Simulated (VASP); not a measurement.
Set up this calculation in VASP 6.6.1, as the native input.

```
Task                   : single point
Functional             : revPBE
Potentials or basis    : VASP PAW PBE potentials, release 64 (Na_pv)
Cutoff                 : 520 eV
k mesh                 : 10 × 10 × 7
Occupations            : fermi-dirac, width 0.1 eV
Spin                   : no spin polarisation
Dipole correction      : no
Further INCAR settings : ALGO = Normal; EDIFF = 1e-06; NBANDS = 14; ISYM = 0
```

The structure of Na lies in POSCAR:

```
Na
1.0
   -4.4969303352      4.5055194775      1.8546021098
    4.5055194775     -4.4969303352      1.8546021098
    2.3628330908      2.3628330908     -1.8388710800
Na
2
Direct
    0.0001156605      0.9998843395      1.0000000000
    0.7498843395      0.2501156605      0.5000000000
```

These files were run (other wordings do the same):

INCAR

```
ALGO = Normal ; EDIFF = 1E-6
ENCUT = 520 ; GGA = RE
ISIF = 2 ; ISMEAR = -1
ISYM = 0 ; LASPH = T
LCHARG = F ; LREAL = F
LWAVE = F ; NBANDS = 14
NELM = 100 ; PREC = Accurate
SIGMA = 0.1
```

KPOINTS

```
k-points
0
Gamma
  10 10 7
```

Potentials or basis: VASP PAW PBE potentials, release 64 (Na_pv).

Launch:

```sh
$ cat potpaw_PBE.64/Na_pv/POTCAR > POTCAR
$ mpirun -np 1 vasp_std > vasp.out
```

Results of the run:

```json
{"Pressure": "0.0 GPa", "Band gap on the k mesh": "zero (bands 7 and 8 overlap by 3.66 eV)"}
```

Caveat: the PAW data sets were made with another functional, which shifts forces and pressure a little.

Run time: 6.2 min on 1 thread of Intel(R) Xeon(R) Platinum 8259CL CPU @ 2.50GHz (Skylake/Cascade Lake) (shared host), peak memory 0.44 GiB.
